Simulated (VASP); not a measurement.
# KTaO3 in VASP: single point with PBEsol

Aim: the single point of KTaO3 with PBEsol.

Everything below comes from runs of VASP 6.6.1. Logs are shortened: lines on timing, memory, paths and dates and some standing lists are left out, and cuts for length are marked.

### Step 1. The cell of the first run

The typed cell holds 40 atoms: a = 7.970 Å, b = 7.970 Å, c = 7.970 Å, α = 90.00°, β = 90.00°, γ = 90.00°.

### Step 2. Single point, PBEsol

INCAR

```
SYSTEM = KTaO3
PREC = Accurate ; ENCUT = 600
EDIFF = 1E-6 ; ISMEAR = -1
SIGMA = 0.05 ; LREAL = Auto
LASPH = .True. ; NELM = 120
ALGO = Normal ; ISIF = 2
LWAVE = .False. ; LCHARG = .False.
GGA = PS ; NBANDS = 178
ISYM = 0 ; GGA_COMPAT = .False.
```

KPOINTS

```
Automatic mesh
0
Gamma
  1 1 1
  0.25 0.25 0.25
```

POSCAR

```
KTaO3
1.0
    7.9700200919      0.0000000000      0.0000000000
    0.0000000000      7.9700200919      0.0000000000
    0.0000000000      0.0000000000      7.9700200919
K Ta O
8 8 24
Direct
    0.9998720000      0.0000860000      0.9996620000
    0.9998660000      0.0000940000      0.4996500000
    0.9998700000      0.5000960000      0.9996640000
    0.9998720000      0.5000870000      0.4996650000
    0.4998780000      0.0000890000      0.9996610000
    0.4998760000      0.0000900000      0.4996550000
    0.4998750000      0.5000970000      0.9996600000
    0.4998720000      0.5000930000      0.4996570000
    0.2498860000      0.2500520000      0.2496200000
    0.2496850000      0.2500830000      0.7496250000
    0.2500600000      0.7500490000      0.2495860000
    0.2498480000      0.7500810000      0.7495910000
    0.7498840000      0.2500760000      0.2497180000
    0.7496800000      0.2501580000      0.7497200000
    0.7500570000      0.7500730000      0.2496730000
    0.7498420000      0.7501560000      0.7496750000
    0.2499430000      0.2501360000      0.9997110000
    0.2499190000      0.2501400000      0.4997150000
    0.2498640000      0.7501280000      0.9996760000
    0.2498500000      0.7501220000      0.4996740000
    0.7499000000      0.2500480000      0.9996740000
    0.7499330000      0.2500410000      0.4996730000
    0.7498320000      0.7500420000      0.9996390000
    0.7498480000      0.7500400000      0.4996400000
    0.9998800000      0.2500690000      0.2497030000
    0.9999290000      0.2501390000      0.7497360000
    0.9998370000      0.7500500000      0.2496200000
    0.9998910000      0.7501480000      0.7496610000
    0.4998780000      0.2500650000      0.2497390000
    0.4999300000      0.2501580000      0.7497100000
    0.4998370000      0.7500540000      0.2496380000
    0.4998890000      0.7501260000      0.7496540000
    0.2498300000      0.0000990000      0.2497000000
    0.2499440000      0.0001320000      0.7497160000
    0.2498320000      0.5000960000      0.2496960000
    0.2499310000      0.5001330000      0.7497200000
    0.7498300000      0.0000520000      0.2496350000
    0.7499110000      0.0000920000      0.7496370000
    0.7498360000      0.5000520000      0.2496350000
    0.7499260000      0.5000920000      0.7496400000
```

Potentials or basis: VASP PAW PBE potentials, release 64 (K_sv, Ta_pv, O).

On the command line:

```console
> cat potpaw_PBE.64/K_sv/POTCAR potpaw_PBE.64/Ta_pv/POTCAR potpaw_PBE.64/O/POTCAR > POTCAR
> mpirun -np 1 vasp_std > vasp.out
```

OUTCAR:

```text
SYSTEM = KTaO3
   PREC = Accurate
   ENCUT = 600
   EDIFF = 1E-6
   ISMEAR = -1
   LREAL = Auto
   LASPH = .True.
   NELM = 120
   ISIF = 2
   GGA = PS
   ISYM = 0

 ion  position               nearest neighbor table
   1  1.000  0.000  1.000-  21 2.82  28 2.82  19 2.82  26 2.82  38 2.82  27 2.82  33 2.82  37 2.82
                            34 2.82  25 2.82  23 2.82  17 2.82  15 3.45  10 3.45   9 3.45  16 3.45
   2  1.000  0.000  0.500-  22 2.82  33 2.82  25 2.82  38 2.82  20 2.82  28 2.82  37 2.82  24 2.82
                            27 2.82  18 2.82  26 2.82  34 2.82  10 3.45  15 3.45  13 3.45  12 3.45
   3  1.000  0.500  1.000-  26 2.82  27 2.82  40 2.82  23 2.82  35 2.82  39 2.82  36 2.82  21 2.82
                            19 2.82  17 2.82  28 2.82  25 2.82  15 3.45  10 3.45   9 3.45  12 3.45
   4  1.000  0.500  0.500-  40 2.82  35 2.82  24 2.82  25 2.82  22 2.82  18 2.82  27 2.82  20 2.82
                            26 2.82  28 2.82  39 2.82  36 2.82  10 3.45  15 3.45  12 3.45  13 3.45
   5  0.500  0.000  1.000-  34 2.82  37 2.82  32 2.82  19 2.82  21 2.82  17 2.82  23 2.82  31 2.82
                            30 2.82  29 2.82  38 2.82  33 2.82  11 3.45  14 3.45  16 3.45   9 3.45
   6  0.500  0.000  0.500-  29 2.82  32 2.82  37 2.82  34 2.82  20 2.82  33 2.82  18 2.82  22 2.82
                            38 2.82  24 2.82  31 2.82  30 2.82  16 3.45  11 3.45  13 3.45  14 3.45
   7  0.500  0.500  1.000-  36 2.82  30 2.82  17 2.82  23 2.82  31 2.82  39 2.82  32 2.82  19 2.82
                            40 2.82  21 2.82  35 2.82  29 2.82  14 3.45  11 3.45   9 3.45  16 3.45
   8  0.500  0.500  0.500-  18 2.82  24 2.82  29 2.82  31 2.82  39 2.82  30 2.82  35 2.82  36 2.82
                            32 2.82  40 2.82  20 2.82  22 2.82  14 3.45  11 3.45  12 3.45  13 3.45
   9  0.250  0.250  0.250-  17 1.99  33 1.99  29 1.99  25 1.99  35 1.99  18 1.99   5 3.45   1 3.45
                             6 3.45   7 3.45   2 3.45   3 3.45   8 3.45   4 3.45
  10  0.250  0.250  0.750-  26 1.99  18 1.99  34 1.99  36 1.99  17 1.99  30 1.99   4 3.45   2 3.45
                             1 3.45   3 3.45   6 3.45   8 3.45   5 3.45   7 3.45
  11  0.250  0.750  0.250-  31 1.99  19 1.99  35 1.99  33 1.99  20 1.99  27 1.99   7 3.45   5 3.45
                             8 3.45   6 3.45   3 3.45   1 3.45   4 3.45   2 3.45
[... 32 lines left out ...]
  39  0.750  0.500  0.250-  13 1.99  15 1.99   7 2.82   8 2.82   3 2.82   4 2.82
  40  0.750  0.500  0.750-  14 1.99  16 1.99   4 2.82   3 2.82   8 2.82   7 2.82

IMPORTANT INFORMATION: All symmetrisations will be switched off!
NOSYMM: (Re-)initialisation of all symmetry stuff for point group C_1.

----------------------------------------------------------------------------------------

                                     Primitive cell

  volume of cell :     506.2654

  direct lattice vectors                    reciprocal lattice vectors
     7.970020092  0.000000000  0.000000000     0.125470198  0.000000000  0.000000000
     0.000000000  7.970020092  0.000000000     0.000000000  0.125470198  0.000000000
     0.000000000  0.000000000  7.970020092     0.000000000  0.000000000  0.125470198

  length of vectors
     7.970020092  7.970020092  7.970020092     0.125470198  0.125470198  0.125470198

  position of ions in fractional coordinates (direct lattice)
     0.999872000  0.000086000  0.999662000
     0.999866000  0.000094000  0.499650000
     0.999870000  0.500096000  0.999664000
     0.999872000  0.500087000  0.499665000
     0.499878000  0.000089000  0.999661000
     0.499876000  0.000090000  0.499655000
[... 32 lines left out ...]
     0.749836000  0.500052000  0.249635000
     0.749926000  0.500092000  0.749640000

  ion indices of the primitive-cell ions
   primitive index   ion index
                 1           1
                 2           2
                 3           3
                 4           4
                 5           5
                 6           6
[... 32 lines left out ...]
                39          39
                40          40

----------------------------------------------------------------------------------------

 KPOINTS: Automatic mesh

Automatic generation of k-mesh.
 Grid dimensions read from file:
 generate k-points for:    1    1    1

 Generating k-lattice:

  Cartesian coordinates                     Fractional coordinates (reciprocal lattice)
     0.125470198  0.000000000  0.000000000     1.000000000  0.000000000  0.000000000
     0.000000000  0.125470198  0.000000000     0.000000000  1.000000000  0.000000000
     0.000000000  0.000000000  0.125470198     0.000000000  0.000000000  1.000000000

  Length of vectors
     0.125470198  0.125470198  0.125470198

  Shift w.r.t. Gamma in fractional coordinates (k-lattice)
     0.250000000  0.250000000  0.250000000

 Subroutine IBZKPT returns following result:
 ===========================================

 Found      4 irreducible k-points:

 Following reciprocal coordinates:
            Coordinates               Weight
  0.250000  0.250000  0.250000      2.000000
 -0.250000  0.250000  0.250000      2.000000
 -0.250000 -0.250000  0.250000      2.000000
  0.250000 -0.250000  0.250000      2.000000
   k-points           NKPTS =      4   k-points in BZ     NKDIM =      4   number of bands    NBANDS=    178
   number of dos      NEDOS =    301   number of ions     NIONS =     40
   total plane-waves  NPLWV = 262144
   dimension x,y,z NGX =    64 NGY =   64 NGZ =   64
   dimension x,y,z NGXF=   128 NGYF=  128 NGZF=  128
   ions per type =               8   8  24
   NGX,Y,Z   is equivalent  to a cutoff of  13.35, 13.35, 13.35 a.u.
   NGXF,Y,Z  is equivalent  to a cutoff of  26.70, 26.70, 26.70 a.u.
 SYSTEM =  KTaO3
   PREC   = accura    normal or accurate (medium, high low for compatibility)
   ISTART =      0    job   : 0-new  1-cont  2-samecut
   ICHARG =      2    charge: 1-file 2-atom 10-const
   ISPIN  =      1    spin polarized calculation?
   LNONCOLLINEAR =      F non collinear calculations
   LSORBIT =      F    spin-orbit coupling
   LASPH  =      T    aspherical Exc in radial PAW
   ENCUT  =  600.0 eV  44.10 Ry    6.64 a.u.  15.92 15.92 15.92*2*pi/ulx,y,z
   NELM   =    120;   NELMIN=  2; NELMDL= -5     # of ELM steps
   EDIFF  = 0.1E-05   stopping-criterion for ELM
   LREAL  =      T    real-space projection
   EDIFFG = 0.1E-04   stopping-criterion for IOM
   NSW    =      0    number of steps for IOM
   IBRION =     -1    ionic relax: 0-MD 1-quasi-New 2-CG
   NFREE  =      0    steps in history (QN), initial steepest desc. (CG)
   ISIF   =      2    stress and relaxation
   ISYM   =      0    0-nonsym 1-usesym 2-fastsym
   POTIM  = 0.5000    time-step for ionic-motion
   TEBEG  =    0.0;   TEEND  =   0.0 temperature during run
   PSTRESS=    0.0 pullay stress
   NELECT =     304.0000    total number of electrons
   NUPDOWN=      -1.0000    fix difference up-down
   EMIN   =  10.00;   EMAX   =-10.00  energy-range for DOS
   EFERMI =   0.00;   METHOD = LEGACY
   ISMEAR =    -1;   SIGMA  =   0.05  broadening in eV -4-tet -1-fermi 0-gaus
   EFERMI_NEDOS =   21; number of points for ismear=-14 and -15
   IALGO  =     38    algorithm
   IMIX   =      4    mixing-type and parameters
     AMIX     =   0.40;   BMIX     =  1.00
     AMIX_MAG =   1.60;   BMIX_MAG =  1.00
  volume/ion in A,a.u.               =      12.66        85.41
  Fermi-wavevector in a.u.,A,eV,Ry     =   1.381147  2.609990 25.954030  1.907567
  Thomas-Fermi vector in A             =   2.505958
   LORBIT       =      0    0 simple, 1 ext, 2 COOP (PROOUT), +10 PAW based schemes
   GGA     = PS    functional components
   LHFCALC =     F    Hartree Fock is set to
   AEXX    =    0.0000 exact exchange contribution
   IVDW    =     0    specifies the selected vdW correction
   LEPSILON=     F    determine dielectric tensor
   LRPA    =     F    only Hartree local field effects (RPA)
 non-spin polarized calculation
  energy-cutoff  :      600.00
  volume of cell :      506.27
 maximum number of plane-waves:     16869
   NGX = 31   NGY = 31   NGZ = 31

 number of electron     303.9999914 magnetization

 Free energy of the ion-electron system (eV)
  ---------------------------------------------------
  ext. energy  EPLUGINS =         0.00000000
  ---------------------------------------------------
  free energy    TOTEN  =      -343.61207456 eV

  energy without entropy =     -343.61207456  energy(sigma->0) =     -343.61207456

 E-fermi :   2.7788     XC(G=0): -11.1520

 val. band max:        1.4997464968   @ k =   0.2500   0.2500   0.2500
 cond. band min:       4.5727131538   @ k =  -0.2500   0.2500   0.2500
 fundamental gap:      3.0729666570
 Fermi energy:         2.7788423760

 k-point     1 :       0.2500    0.2500    0.2500
  band No.  band energies     occupation
      1     -32.4367      2.00000
      2     -32.4367      2.00000
      3     -32.4367      2.00000
      4     -32.4337      2.00000
      5     -32.4337      2.00000
      6     -32.4336      2.00000
[... 156 lines left out ...]
    163       6.4368      0.00000
    164       6.4369      0.00000

 k-point     2 :      -0.2500    0.2500    0.2500
  band No.  band energies     occupation
      1     -32.4367      2.00000
      2     -32.4367      2.00000
      3     -32.4367      2.00000
      4     -32.4337      2.00000
      5     -32.4337      2.00000
      6     -32.4336      2.00000
[... 156 lines left out ...]
    163       6.4368      0.00000
    164       6.4369      0.00000

 k-point     3 :      -0.2500   -0.2500    0.2500
  band No.  band energies     occupation
      1     -32.4367      2.00000
      2     -32.4367      2.00000
      3     -32.4367      2.00000
      4     -32.4337      2.00000
      5     -32.4337      2.00000
      6     -32.4336      2.00000
[... 156 lines left out ...]
    163       6.4368      0.00000
    164       6.4369      0.00000

 k-point     4 :       0.2500   -0.2500    0.2500
  band No.  band energies     occupation
      1     -32.4367      2.00000
      2     -32.4367      2.00000
      3     -32.4367      2.00000
      4     -32.4337      2.00000
      5     -32.4337      2.00000
      6     -32.4336      2.00000
[... 156 lines left out ...]
    163       6.4368      0.00000
    164       6.4369      0.00000
 [bands above 164 left out]

------------------------ aborting loop because EDIFF is reached ----------------------------------------

  FORCE on cell =-STRESS in cart. coord.  units (eV):
  Direction    XX          YY          ZZ          XY          YZ          ZX
  --------------------------------------------------------------------------------------
  -------------------------------------------------------------------------------------
  Total        1.9479940      1.9455237      1.9737628     -0.0028160     -0.0031787      0.0041502
  in kB        6.1648136      6.1569958      6.2463640     -0.0089117     -0.0100595      0.0131341
  external PRESSURE =       6.1893912 kB  Pullay stress =       0.0000000 kB

 VOLUME and BASIS-vectors are now :
 -----------------------------------------------------------------------------
  energy-cutoff  :      600.00
  volume of cell :      506.27
      direct lattice vectors                 reciprocal lattice vectors
     7.970020092  0.000000000  0.000000000     0.125470198  0.000000000  0.000000000
     0.000000000  7.970020092  0.000000000     0.000000000  0.125470198  0.000000000
     0.000000000  0.000000000  7.970020092     0.000000000  0.000000000  0.125470198

 POSITION                                       TOTAL-FORCE (eV/Angst)
 -----------------------------------------------------------------------------------
      7.96900      0.00069      7.96733         0.000329      0.000017      0.000694
      7.96895      0.00075      3.98222         0.000503     -0.000194      0.001060
      7.96898      3.98578      7.96734         0.000417     -0.000148      0.000539
      7.96900      3.98570      3.98234         0.000312      0.000058      0.000685
      3.98404      0.00071      7.96732         0.000021      0.000080      0.000735
      3.98402      0.00072      3.98226         0.000112      0.000095      0.000921
[... 32 lines left out ...]
      5.97621      3.98542      1.98960         0.001249      0.000391      0.001160
      5.97693      3.98574      5.97465        -0.000288      0.000876      0.000484
 -----------------------------------------------------------------------------------
    total drift:                                0.000217     -0.000965     -0.010015

  FREE ENERGIE OF THE ION-ELECTRON SYSTEM (eV)
  ---------------------------------------------------
  free  energy   TOTEN  =      -343.6120745576 eV

  energy  without entropy=     -343.6120745576  energy(sigma->0) =     -343.61207456
```

It took 18 min on 1 thread of Oxide Virtual Turin-like, shared host; peak memory 0.7 GiB.

Results:

- Free energy: -343.6121 eV
- Pressure: 0.6 GPa
- Largest force: 0.006 eV/Å
- Band gap on the k mesh: 3.07 eV

Forces on the atoms (eV/Å):
```
K    0.000  0.000  0.001
K    0.001  0.000  0.001
K    0.000  0.000  0.001
K    0.000  0.000  0.001
K    0.000  0.000  0.001
K    0.000  0.000  0.001
K    0.000  0.000  0.001
K    0.000  0.000  0.001
Ta   0.000  0.002  0.001
Ta   0.006  0.001  0.001
Ta  -0.006  0.001  0.001
Ta   0.001  0.001  0.002
Ta  -0.001  0.000 -0.002
Ta   0.006 -0.001 -0.002
Ta  -0.006  0.000 -0.002
Ta   0.001 -0.001 -0.001
O   -0.001 -0.001 -0.001
O   -0.001 -0.001 -0.002
O    0.000  0.000 -0.001
O    0.000  0.000 -0.001
O    0.000  0.001  0.001
O   -0.001  0.001  0.001
O    0.002  0.001  0.001
O    0.001  0.001  0.001
O    0.000  0.000 -0.001
O   -0.004 -0.002 -0.001
O    0.004  0.001  0.002
O   -0.001 -0.001  0.000
O    0.000  0.000 -0.001
O   -0.004 -0.002 -0.001
O    0.004  0.001  0.001
O   -0.001  0.000  0.000
O    0.001 -0.001  0.000
O   -0.001 -0.001 -0.001
O    0.001  0.000  0.000
O   -0.001 -0.001 -0.001
O    0.002  0.000  0.001
O    0.000  0.001  0.001
O    0.001  0.000  0.001
O    0.000  0.001  0.000
```

Caveat: the PAW data sets were made with another functional, which shifts forces and pressure a little; spin-orbit coupling is left out, which moves the levels of the heavy elements; a shifted mesh leaves out Γ, where band edges can lie.
